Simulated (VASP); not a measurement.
# Al12H in VASP: a series of runs

The runs below take Al12H through relaxation of the atoms, with PBE.

All numbers are computed with VASP 6.6.1; they aren't measurements. Logs are shortened: lines on timing, memory, paths and dates and some standing lists are left out, and cuts for length are marked.

### 1 The cell of the first run

The cell holds a slab with vacuum, 13 atoms: a = 5.714 Å, b = 5.714 Å, c = 20.102 Å, α = 90.00°, β = 90.00°, γ = 120.00°.

### 2 Relaxation of the atoms, PBE

The input, INCAR:

```
SYSTEM = Al12H
PREC     = Accurate       ! precision mode
ENCUT    = 520            ! plane-wave cutoff, eV
EDIFF    = 1E-6           ! SCF threshold, eV
ISMEAR   = 0              ! smearing method
SIGMA    = 0.1            ! smearing width, eV
LREAL    = .FALSE.        ! projectors in reciprocal space
LASPH    = .TRUE.         ! aspherical terms in the spheres
NELM     = 60             ! most SCF steps
ALGO     = Normal         ! electronic algorithm
ISIF     = 2              ! what is computed and relaxed
LWAVE    = .FALSE.        ! write WAVECAR
LCHARG   = .FALSE.        ! write CHGCAR
LDIPOL   = .TRUE.       
IDIPOL   = 3            
DIPOL    = 0.5 0.5 0.319
GGA      = PE             ! functional
IBRION   = 2              ! ionic algorithm
NSW      = 36             ! ionic steps
EDIFFG   = -0.025         ! ionic threshold
```

The input, KPOINTS:

```
regular mesh
0
G
  6 6 1
  0 0 0
```

The input, POSCAR:

```
Al12H
1.0
    5.7143028096      0.0000000000      0.0000000000
   -2.8571514048      4.9487313980      0.0000000000
    0.0000000000      0.0000000000     20.1016424764
Al H
12 1
Selective dynamics
Direct
    0.3333333333      0.1666666667      0.1989887147  F F F
    0.3333333333      0.6666666667      0.1989887147  F F F
    0.8333333333      0.1666666667      0.1989887147  F F F
    0.8333333333      0.6666666667      0.1989887147  F F F
    0.1666666667      0.3333333333      0.3134533099  F F F
    0.1666666667      0.8333333333      0.3134533099  F F F
    0.6666666667      0.3333333333      0.3134533099  F F F
    0.6666666667      0.8333333333      0.3134533099  F F F
    0.0000000000      0.0000000000      0.4279074452  F F F
    0.0000000000      0.5000000000      0.4279074452  F F F
    0.5000000000      0.0000000000      0.4279074452  F F F
    0.5000000000      0.5000000000      0.4279074452  F F F
    0.3333333333      0.1666666667      0.3884774215  F F T
```

Potentials or basis: VASP PAW PBE potentials, release 64 (Al, H).

Launch:

```console
> cat potpaw_PBE.64/Al/POTCAR potpaw_PBE.64/H/POTCAR > POTCAR
> mpirun -np 1 vasp_std > vasp.out
```

OUTCAR:

```text
SYSTEM = Al12H
   PREC = Accurate
   ENCUT = 520
   EDIFF = 1E-6
   ISMEAR = 0
   LREAL = .FALSE.
   LASPH = .TRUE.
   NELM = 60
   ISIF = 2
   GGA = PE
   IBRION = 2
   NSW = 36
   EDIFFG = -0.025

 ion  position               nearest neighbor table
   1  0.333  0.167  0.199-   5 2.83   6 2.83   7 2.83   4 2.86   2 2.86   2 2.86   4 2.86   3 2.86
                             3 2.86
   2  0.333  0.667  0.199-   6 2.83   5 2.83   8 2.83   3 2.86   1 2.86   1 2.86   3 2.86   4 2.86
                             4 2.86
   3  0.833  0.167  0.199-   7 2.83   8 2.83   5 2.83   4 2.86   2 2.86   4 2.86   2 2.86   1 2.86
                             1 2.86
   4  0.833  0.667  0.199-   8 2.83   7 2.83   6 2.83   3 2.86   1 2.86   3 2.86   1 2.86   2 2.86
                             2 2.86
   5  0.167  0.333  0.313-   9 2.83  12 2.83  10 2.83   1 2.83   2 2.83   3 2.83   8 2.86   6 2.86
                             6 2.86   8 2.86   7 2.86   7 2.86
   6  0.167  0.833  0.313-  10 2.83  11 2.83   9 2.83   2 2.83   1 2.83   4 2.83   7 2.86   5 2.86
                             5 2.86   7 2.86   8 2.86   8 2.86
   7  0.667  0.333  0.313-  11 2.83  10 2.83  12 2.83   3 2.83   4 2.83   1 2.83   8 2.86   6 2.86
                             8 2.86   6 2.86   5 2.86   5 2.86
   8  0.667  0.833  0.313-  12 2.83   9 2.83  11 2.83   4 2.83   3 2.83   2 2.83   7 2.86   5 2.86
                             7 2.86   5 2.86   6 2.86   6 2.86
   9  0.000  0.000  0.428-  13 1.83   5 2.83   8 2.83   6 2.83  12 2.86  10 2.86  10 2.86  12 2.86
                            11 2.86  11 2.86
  10  0.000  0.500  0.428-   6 2.83   7 2.83   5 2.83   9 2.86  11 2.86   9 2.86  11 2.86  12 2.86
                            12 2.86
  11  0.500  0.000  0.428-  13 1.83   7 2.83   6 2.83   8 2.83  12 2.86  10 2.86  12 2.86  10 2.86
                             9 2.86   9 2.86
  12  0.500  0.500  0.428-  13 1.83   8 2.83   5 2.83   7 2.83  11 2.86   9 2.86  11 2.86   9 2.86
                            10 2.86  10 2.86
  13  0.333  0.167  0.388-  12 1.83   9 1.83  11 1.83

  LATTYP: Found a hexagonal cell.
 ALAT       =     5.7143028096
 C/A-ratio  =     3.5177769093

  Lattice vectors:

 A1 = (   5.7143028096,   0.0000000000,   0.0000000000)
 A2 = (  -2.8571514048,   4.9487313980,   0.0000000000)
 A3 = (   0.0000000000,   0.0000000000,  20.1016424764)

Analysis of symmetry for initial positions (statically):
=====================================================================
 Subroutine PRICEL returns:
 Original cell was already a primitive cell.

 Routine SETGRP: Setting up the symmetry group for a
 hexagonal supercell.

 Subroutine GETGRP returns: Found  6 space group operations
 (whereof  2 operations were pure point group operations)
 out of a pool of 24 trial point group operations.

The static configuration has the point symmetry C_1h.
 The point group associated with its full space group is C_3v.

Analysis of symmetry for dynamics (positions and initial velocities):
=====================================================================
 Subroutine PRICEL returns:
 Original cell was already a primitive cell.

 Routine SETGRP: Setting up the symmetry group for a
 hexagonal supercell.

 Subroutine GETGRP returns: Found  6 space group operations
 (whereof  2 operations were pure point group operations)
 out of a pool of 24 trial point group operations.

The dynamic configuration has the point symmetry C_1h.
 The point group associated with its full space group is C_3v.

Analysis of constrained symmetry for selective dynamics:
=====================================================================
 Subroutine PRICEL returns:
 Original cell was already a primitive cell.

 Routine SETGRP: Setting up the symmetry group for a
 hexagonal supercell.

 Subroutine GETGRP returns: Found  6 space group operations
 (whereof  2 operations were pure point group operations)
 out of a pool of 24 trial point group operations.

The constrained configuration has the point symmetry C_1h.
 The point group associated with its full space group is C_3v.

 Subroutine INISYM returns: Found  6 space group operations
 (whereof  2 operations are pure point group operations),
 and found     1 'primitive' translations
[... 85 lines left out ...]
   dimension x,y,z NGXF=    84 NGYF=   84 NGZF=  300
   ions per type =              12   1
   NGX,Y,Z   is equivalent  to a cutoff of  12.22, 12.22, 12.41 a.u.
   NGXF,Y,Z  is equivalent  to a cutoff of  24.44, 24.44, 24.81 a.u.
 SYSTEM =  Al12H
   PREC   = accura    normal or accurate (medium, high low for compatibility)
   ISTART =      0    job   : 0-new  1-cont  2-samecut
   ICHARG =      2    charge: 1-file 2-atom 10-const
   ISPIN  =      1    spin polarized calculation?
   LNONCOLLINEAR =      F non collinear calculations
   LSORBIT =      F    spin-orbit coupling
   LASPH  =      T    aspherical Exc in radial PAW
   ENCUT  =  520.0 eV  38.22 Ry    6.18 a.u.  10.62 10.62 37.38*2*pi/ulx,y,z
   NELM   =     60;   NELMIN=  2; NELMDL= -5     # of ELM steps
   EDIFF  = 0.1E-05   stopping-criterion for ELM
   LREAL  =      F    real-space projection
   EDIFFG = -.3E-01   stopping-criterion for IOM
   NSW    =     36    number of steps for IOM
   IBRION =      2    ionic relax: 0-MD 1-quasi-New 2-CG
   NFREE  =      1    steps in history (QN), initial steepest desc. (CG)
   ISIF   =      2    stress and relaxation
   ISYM   =      2    0-nonsym 1-usesym 2-fastsym
   POTIM  = 0.5000    time-step for ionic-motion
   TEBEG  =    0.0;   TEEND  =   0.0 temperature during run
   PSTRESS=    0.0 pullay stress
   NELECT =      37.0000    total number of electrons
   NUPDOWN=      -1.0000    fix difference up-down
   EMIN   =  10.00;   EMAX   =-10.00  energy-range for DOS
   EFERMI =   0.00;   METHOD = LEGACY
   ISMEAR =     0;   SIGMA  =   0.10  broadening in eV -4-tet -1-fermi 0-gaus
   EFERMI_NEDOS =   21; number of points for ismear=-14 and -15
   IALGO  =     38    algorithm
   IMIX   =      4    mixing-type and parameters
     AMIX     =   0.40;   BMIX     =  1.00
     AMIX_MAG =   1.60;   BMIX_MAG =  1.00
  volume/ion in A,a.u.               =      43.73       295.08
  Fermi-wavevector in a.u.,A,eV,Ry     =   0.658535  1.244452  5.900425  0.433669
  Thomas-Fermi vector in A             =   1.730388
   LORBIT       =      0    0 simple, 1 ext, 2 COOP (PROOUT), +10 PAW based schemes
   GGA     = PE    functional components
   LHFCALC =     F    Hartree Fock is set to
   AEXX    =    0.0000 exact exchange contribution
   IVDW    =     0    specifies the selected vdW correction
   LEPSILON=     F    determine dielectric tensor
   LRPA    =     F    only Hartree local field effects (RPA)
 conjugate gradient relaxation of ions
 non-spin polarized calculation
 Gauss-broadening in eV      SIGMA  =   0.10
  energy-cutoff  :      520.00
  volume of cell :      568.45
 maximum number of plane-waves:     15351
   NGX = 21   NGY = 21   NGZ = 75

--------------------------------------- Ionic step        1  -------------------------------------------

 number of electron      37.0000001 magnetization

 Free energy of the ion-electron system (eV)
  ---------------------------------------------------
  ext. energy  EPLUGINS =         0.00000000
  ---------------------------------------------------
  free energy    TOTEN  =       -44.58932191 eV

  energy without entropy =      -44.55776631  energy(sigma->0) =      -44.57354411

------------------------ aborting loop because EDIFF is reached ----------------------------------------

  FORCE on cell =-STRESS in cart. coord.  units (eV):
  Direction    XX          YY          ZZ          XY          YZ          ZX
  --------------------------------------------------------------------------------------
  -------------------------------------------------------------------------------------
  Total       -1.2321834     -1.2321834      1.7794661      0.0000000     -0.0000000      0.0000000
  in kB       -3.4729398     -3.4729398      5.0154700      0.0000000     -0.0000000      0.0000000
  external PRESSURE =      -0.6434699 kB  Pullay stress =       0.0000000 kB
[... 177 lines left out ...]
 number of electron      37.0000000 magnetization

------------------------ aborting loop because EDIFF is reached ----------------------------------------

 vacuum level on the upper side and lower side of the slab       (xc-potential included)         0.011        -0.023

  FORCE on cell =-STRESS in cart. coord.  units (eV):
  Direction    XX          YY          ZZ          XY          YZ          ZX
  --------------------------------------------------------------------------------------
  -------------------------------------------------------------------------------------
  Total       -1.4493804     -1.4493804      1.7097120     -0.0000000     -0.0000000      0.0000000
  in kB       -4.0851151     -4.0851151      4.8188662     -0.0000000     -0.0000000      0.0000000
  external PRESSURE =      -1.1171213 kB  Pullay stress =       0.0000000 kB
[... 75 lines left out ...]
  FREE ENERGIE OF THE ION-ELECTRON SYSTEM (eV)
  ---------------------------------------------------
  free  energy   TOTEN  =       -44.6295956513 eV

  energy  without entropy=      -44.5923185597  energy(sigma->0) =      -44.61095711

 dipolmoment           0.000000      0.000000     -0.002912 electrons x Angstroem

--------------------------------------- Ionic step        7  -------------------------------------------

 number of electron      36.9999999 magnetization

 dipolmoment           0.000000      0.000000      0.004311 electrons x Angstroem

 Free energy of the ion-electron system (eV)
  ---------------------------------------------------
  ext. energy  EPLUGINS =         0.00000000
  ---------------------------------------------------
  free energy    TOTEN  =       -44.63162515 eV

  energy without entropy =      -44.59103298  energy(sigma->0) =      -44.61132906

 E-fermi :   0.2838     XC(G=0):  -4.4489

 val. band max:        0.2749061550   @ k =   0.3333   0.1667   0.0000
 cond. band min:       0.2884340142   @ k =   0.1667   0.1667   0.0000
 fundamental gap:      0.0135278593
 Fermi energy:         0.2838423293

 k-point     1 :       0.0000    0.0000    0.0000
  band No.  band energies     occupation
      1     -10.9240      2.00000
      2      -8.9310      2.00000
      3      -6.5509      2.00000
      4      -5.8574      2.00000
      5      -4.5580      2.00000
      6      -4.5580      2.00000
[... 185 lines left out ...]
     24       2.3107      0.00000
     25       2.3881      0.00000

------------------------ aborting loop because EDIFF is reached ----------------------------------------

 vacuum level on the upper side and lower side of the slab       (xc-potential included)        -0.159        -0.202

  FORCE on cell =-STRESS in cart. coord.  units (eV):
  Direction    XX          YY          ZZ          XY          YZ          ZX
  --------------------------------------------------------------------------------------
  -------------------------------------------------------------------------------------
  Total       -1.4018101     -1.4018101      1.7256080     -0.0000000     -0.0000000      0.0000000
  in kB       -3.9510371     -3.9510371      4.8636693     -0.0000000     -0.0000000      0.0000000
  external PRESSURE =      -1.0128016 kB  Pullay stress =       0.0000000 kB
[... 28 lines left out ...]
  FREE ENERGIE OF THE ION-ELECTRON SYSTEM (eV)
  ---------------------------------------------------
  free  energy   TOTEN  =       -44.6316251496 eV

  energy  without entropy=      -44.5910329782  energy(sigma->0) =      -44.61132906

 reached required accuracy - stopping structural energy minimisation

 vacuum level on the upper side and lower side of the slab         4.087         4.035
```

It took 7 min on 1 thread of Intel Xeon 6975P-C (Granite Rapids), shared host; peak memory 0.65 GiB.

What came out:

| Quantity | Value |
| --- | --- |
| Free energy | -44.6316 eV |
| Energy gained by relaxing | 3.3 meV/atom |
| Ionic steps | 7 |
| Band gap on the k mesh | zero (an odd number of electrons rules out a gap without spin polarisation) |

The path:
```tsv
step	energy change (eV)	largest force on free atoms (eV/Å)	pressure (GPa)
1	0.0000	0.2124	-0.06
2	-0.0021	0.2070	-0.07
3	-0.0082	0.1898	-0.08
4	-0.0188	0.1544	-0.10
5	-0.0339	0.0923	-0.11
6	-0.0403	0.0644	-0.08
7	-0.0423	0.0181	-0.10
```

Final structure:
```yaml
crystal:
  lattice:
    - [5.71430, 0.00000, 0.00000]
    - [-2.85715, 4.94873, 0.00000]
    - [0.00000, 0.00000, 20.10164]
  atoms:
    - { symbol: Al, position: [0.33333, 0.16667, 0.19899] }
    - { symbol: Al, position: [0.33333, 0.66667, 0.19899] }
    - { symbol: Al, position: [0.83333, 0.16667, 0.19899] }
    - { symbol: Al, position: [0.83333, 0.66667, 0.19899] }
    - { symbol: Al, position: [0.16667, 0.33333, 0.31345] }
    - { symbol: Al, position: [0.16667, 0.83333, 0.31345] }
    - { symbol: Al, position: [0.66667, 0.33333, 0.31345] }
    - { symbol: Al, position: [0.66667, 0.83333, 0.31345] }
    - { symbol: Al, position: [0.00000, 0.00000, 0.42791] }
    - { symbol: Al, position: [0.00000, 0.50000, 0.42791] }
    - { symbol: Al, position: [0.50000, 0.00000, 0.42791] }
    - { symbol: Al, position: [0.50000, 0.50000, 0.42791] }
    - { symbol: H, position: [0.33333, 0.16667, 0.37006] }
```

### 3 Relaxation of the atoms, PBE

The input, INCAR:

```
SYSTEM = Al12H
ALGO = Normal ; DIPOL = 0.5 0.5 0.320
EDIFF = 1E-6 ; EDIFFG = -0.025
ENCUT = 520 ; GGA = PE
IBRION = 2 ; IDIPOL = 3
ISIF = 2 ; ISMEAR = 0
LASPH = .TRUE. ; LCHARG = .FALSE.
LDIPOL = .TRUE. ; LREAL = .FALSE.
LWAVE = .FALSE. ; NELM = 100
NSW = 36 ; PREC = Accurate
SIGMA = 0.1
```

The input, KPOINTS:

```
k-points
0
G
  6 6 1
  0 0 0
```

POSCAR, as its differences from that of step 2:

```diff
@@ -21,2 +21,2 @@
     0.5000000000      0.5000000000      0.4279074452  F F F
-    0.3333333333      0.1666666667      0.3884774215  F F T
+    0.1666666667      0.3333333333      0.3974319137  F F T
```

Potentials or basis: VASP PAW PBE potentials, release 64 (Al, H).

Launch:

```console
> cat potpaw_PBE.64/Al/POTCAR potpaw_PBE.64/H/POTCAR > POTCAR
> mpirun -np 1 vasp_std > vasp.out
```

It took 10 min on 1 thread of Intel Xeon 8481C, shared host; peak memory 0.66 GiB.

The run converged. Its results:

```
Free energy               : -44.3982 eV
Energy gained by relaxing : 0.0 meV/atom
Ionic steps               : 3
Band gap on the k mesh    : zero (an odd number of electrons rules out a gap without spin polarisation)
```

The path:
| step | energy change (eV) | largest force on free atoms (eV/Å) | pressure (GPa) |
| --- | --- | --- | --- |
| 1 | 0.0000 | 0.0610 | 0.28 |
| 2 | -0.0002 | 0.0441 | 0.28 |
| 3 | -0.0003 | 0.0012 | 0.28 |

Final structure:
```
Al H
1.0
     5.71430    0.00000    0.00000
    -2.85715    4.94873    0.00000
     0.00000    0.00000   20.10164
Al H
12 1
Direct
  0.33333 0.16667 0.19899
  0.33333 0.66667 0.19899
  0.83333 0.16667 0.19899
  0.83333 0.66667 0.19899
  0.16667 0.33333 0.31345
  0.16667 0.83333 0.31345
  0.66667 0.33333 0.31345
  0.66667 0.83333 0.31345
  0.00000 0.00000 0.42791
  0.00000 0.50000 0.42791
  0.50000 0.00000 0.42791
  0.50000 0.50000 0.42791
  0.16667 0.33333 0.39796
```

Levels at points of the mesh, in eV from the Fermi level:
```csv
k point,band 14,band 15,band 16,band 17,band 18,band 19,band 20,band 21,band 22,band 23
"(0.00, 0.00, 0.00)",-2.95,-2.95,-2.79,-0.57,-0.49,-0.49,-0.41,-0.19,-0.19,0.30
"(0.50, 0.00, 0.00)",-1.70,-1.08,-0.68,-0.59,-0.40,0.31,0.78,1.17,1.22,1.40
```

The gap in the log of VASP goes by the Fermi energy; the results here count the filled bands.